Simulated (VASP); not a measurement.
Crystal: CaO.

```
CELL_PARAMETERS angstrom
0.00000 2.40650 2.40650
2.40650 0.00000 2.40650
2.40650 2.40650 0.00000
ATOMIC_POSITIONS crystal
Ca 0.00000 0.00000 0.00000
O 0.50000 0.50000 0.50000
```

| Quantity | Value |
| --- | --- |
| Program | VASP 6.6.1 |
| Task | relaxation of cell and atoms |
| Functional | LDA |
| Potentials or basis | VASP PAW LDA potentials, release 64 (Ca_sv, O) |
| Cutoff | 600 eV |
| k mesh | 8 × 8 × 8 |
| Occupations | gaussian, width 0.02 eV |
| Spin | no spin polarisation |

At the start: pressure -6.8 GPa; volume 13.94 Å³/atom.

Task: Where does the relaxation end?

Result: Over 3 steps the energy falls by 18.1 meV/atom and the volume is 13.12 Å³/atom (-5.8 %); space group Fm-3m (No. 225, to 0.1 Å) before and after.

Step by step:
| step | energy change (eV) | largest force (eV/Å) | pressure (GPa) | volume (Å³) |
| --- | --- | --- | --- | --- |
| 1 | 0.0000 | 0.0000 | -6.76 | 27.87 |
| 2 | -0.0288 | 0.0000 | 3.58 | 25.57 |
| 3 | -0.0363 | 0.0000 | 0.00 | 26.25 |

Final structure:
```yaml
crystal:
  lattice:
    - [0.00000, 2.35875, 2.35875]
    - [2.35875, 0.00000, 2.35875]
    - [2.35875, 2.35875, 0.00000]
  atoms:
    - { symbol: Ca, position: [0.00000, 0.00000, 0.00000] }
    - { symbol: O, position: [0.50000, 0.50000, 0.50000] }
```

Cost: the LDA cell relaxation behind this (2 atoms in its input) took 31 s (wall time) on one MPI rank of Intel Xeon 8481C. The command was `mpirun -np 1 vasp_std > vasp.out`. The host was shared, so the time is rough.
